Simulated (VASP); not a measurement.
## TiO2: single point with PBE

The system is TiO2.

```
Ti O
1.0
     4.59400   -0.02297   -0.02297
    -0.02297    4.59400   -0.02297
    -0.01480   -0.01480    2.95900
Ti O
2 4
Cartesian
  0.0000 0.0000 0.0000
  2.2781 2.2781 1.4565
  1.3987 1.3987 -0.0141
  0.8653 3.6909 1.4565
  3.1723 3.1723 -0.0319
  3.6909 0.8653 1.4565
```

This cell differs from its parent crystal: equal xy, yz and zx shear strains of -1 %.

```json
{"Program": "VASP 6.6.1", "Task": "single point", "Functional": "PBE", "Potentials or basis": "VASP PAW PBE potentials, release 64 (Ti_sv, O)", "Cutoff": "520 eV", "k mesh": "7 × 7 × 10", "Occupations": "fermi-dirac, width 0.05 eV", "Spin": "no spin polarisation", "Dipole correction": "no", "Further INCAR settings": "ALGO = Normal; EDIFF = 1e-06; NBANDS = 33"}
```

```
Pressure               : 6.2 GPa
Largest force          : 0.284 eV/Å
Band gap on the k mesh : 1.91 eV
```

Forces in eV/Å, atoms in the order of the input:
```
Ti   0.000  0.000  0.000
Ti   0.000  0.000  0.000
O   -0.181 -0.181 -0.123
O    0.193 -0.193  0.000
O    0.181  0.181  0.123
O   -0.193  0.193  0.000
```

Stress tensor (GPa, compression positive):
```
6.31 2.30 1.51
2.30 6.31 1.51
1.51 1.51 5.84
```

Levels at points of the mesh, in eV from the valence-band top:
```
           k point  band 21  band 22  band 23  band 24  band 25  band 26  band 27  band 28
(0.00, 0.00, 0.00)    -0.69    -0.44    -0.40     0.00     1.91     2.24     2.44     2.51
(0.00, 0.00, 0.50)    -2.36    -2.30    -1.46    -1.36     2.93     2.99     3.13     3.21
```

It took 4.4 min on 1 thread of AMD EPYC 7R43 64-Core Processor (Zen 3), on a shared host, peak memory 0.3 GiB.

Caveat: the cell differs from its parent crystal (equal xy, yz and zx shear strains of -1 %); the cell stands under pressure. A k mesh can miss the band edges.
